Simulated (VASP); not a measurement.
Li2GeN, 4 atoms in the cell. The structure is orthorhombic, space group Cmmm (No. 65). Conventional cell: a = 4.866 Å, b = 4.885 Å, c = 4.208 Å, α = 90.00°, β = 90.00°, γ = 90.00°. Within 2.8 Å of Li (site symmetry mmm) lie 2 Li at 2.10 Å and 4 Ge at 2.43 to 2.44 Å. Within 2.8 Å of Li (site symmetry mmm) lie 2 Li at 2.10 Å and 4 N at 2.43 to 2.44 Å. Ge (site symmetry mmm) has 2 N at 2.10 Å and 4 Li at 2.43 to 2.44 Å within 2.8 Å. N (site symmetry mmm) has 2 Ge at 2.10 Å and 4 Li at 2.43 to 2.44 Å within 2.8 Å. The cell was generated, and may not be a known phase.

```yaml
Program: VASP 6.6.1
Task: single point
Functional: PBE
Potentials_or_basis: VASP PAW PBE potentials, release 64 (Li_sv, Ge_d, N)
Cutoff: 750 eV
k_mesh: 5 × 5 × 4
Occupations: gaussian, width 0.2 eV
Spin: no spin polarisation
Dipole_correction: no
Further_INCAR_settings: ALGO = Normal; EDIFF = 1e-06; NBANDS = 20
```

Potentials or basis: VASP PAW PBE potentials, release 64 (Li_sv, Ge_d, N).

Command:

```sh
$ cat potpaw_PBE.64/Li_sv/POTCAR potpaw_PBE.64/Ge_d/POTCAR potpaw_PBE.64/N/POTCAR > POTCAR
$ mpirun -np 1 vasp_std > vasp.out
```

Hardware: 1 thread of Intel Xeon 8481C, on a shared host.

Question: How long does it take, and how much memory?

Answer: Wall time 32 s on 1 thread of Intel Xeon 8481C, with other jobs on the host, peak memory 0.22 GiB. Counts: scf iterations 13, k points 27.
